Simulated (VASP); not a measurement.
A run of VASP 6.6.1 is set up as follows.

The input INCAR:

```
SYSTEM = GaAs
PREC     = Accurate       ! precision mode
ENCUT    = 520            ! plane-wave cutoff, eV
EDIFF    = 1E-6           ! SCF threshold, eV
ISMEAR   = 0              ! smearing method
SIGMA    = 0.01           ! smearing width, eV
LREAL    = .False.        ! projectors in reciprocal space
LASPH    = .True.         ! aspherical terms in the spheres
NELM     = 100            ! most SCF steps
ALGO     = Normal         ! electronic algorithm
ISIF     = 2              ! what is computed and relaxed
LWAVE    = .False.        ! write WAVECAR
LCHARG   = .False.        ! write CHGCAR
IBRION   = 2              ! ionic algorithm
NSW      = 80             ! ionic steps
EDIFFG   = -5E-4          ! ionic threshold
```

KPOINTS

```
regular mesh
0
Gamma
  10 10 10
  0 0 0
```

File POSCAR:

```
GaAs
1.0
    0.1073824567      2.8876543239      2.8876543239
    2.8876543239      0.1073824567      2.8876543239
    2.8876543239      2.8876543239      0.1073824567
Ga As
1 1
Direct
    0.0000000000      0.0000000000      0.0000000000
    0.2500000000      0.2500000000      0.2500000000
```

Potentials or basis: VASP PAW LDA potentials, release 64 (Ga_d, As).

Run with:

```sh
$ cat potpaw_LDA.64/Ga_d/POTCAR potpaw_LDA.64/As/POTCAR > POTCAR
$ mpirun -np 1 vasp_std > vasp.out
```

Task: Estimate the energy gained by relaxing.

Result: 3.6 meV/atom.

Task: Predict the band gap on the k mesh.

Result: 0.06 eV.

Stress tensor (GPa, compression positive):
```
-1.93 -2.15 -2.15
-2.15 -1.93 -2.15
-2.15 -2.15 -1.93
```

A k mesh can miss the band edges.

The LDA relaxation behind this (2 atoms in its input) took 1.7 min of wall time on one MPI rank of Intel Xeon Platinum 8259CL (Skylake/Cascade Lake). The host was shared with other jobs.
